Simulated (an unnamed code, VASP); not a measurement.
## One calculation of LuAlN2, two programs

```xyz
4
Lattice="3.2023 0.0000 0.0000 0.0000 3.2023 0.0000 0.0000 0.0000 4.5226" Properties=species:S:1:pos:R:3 pbc="T T T"
Al    0.0000    0.0000    0.0000
N     0.0000    0.0000    2.2613
N     1.6012    1.6012    0.0000
Lu    1.6012    1.6012    2.2613
```

Alike in both runs: task single point; functional r2SCAN; k mesh 6 × 6 × 6; no spin polarisation.

|  | VASP | unnamed code |
| --- | --- | --- |
| version | VASP 6.6.1 | unnamed code |
| potentials or method | VASP PAW PBE potentials, release 64 (Al, N, Lu) | plane waves, PAW |
| plane-wave cutoff (eV) | 520 | 500 |
| occupations | gaussian, width 0.01 eV | fixed |
| valence electrons in the cell | 38 | 38 |

|  | VASP | unnamed code | unnamed code less VASP |
| --- | --- | --- | --- |
| gap on the k mesh at the Fermi level (eV) | 0.94 | 0.90 | -0.033 |
| pressure (GPa) | -5.3 | -5.7 | -0.40 |

VASP's potentials were made for PBE, not for r2SCAN.

Spin-orbit coupling is off throughout.

Run times:

|  | VASP | unnamed code |
| --- | --- | --- |
| wall time | not given | 4.4 s |
| run on | 1 core | 2 threads |
| processor | Intel Xeon 8259CL | Arm Neoverse V1 |
| launch command | `mpirun -np 1 vasp_std > vasp.out` | `dft run input.yaml --threads 2 --pin off --max-ram 2764MiB --backend cpu --events-out ev --progress --plain --runs-dir out` |

Each time is that of a single run on a shared host, so it is rough. A time includes anything else that the run computed. The unnamed code was a development build. These times show the scale of the cost.
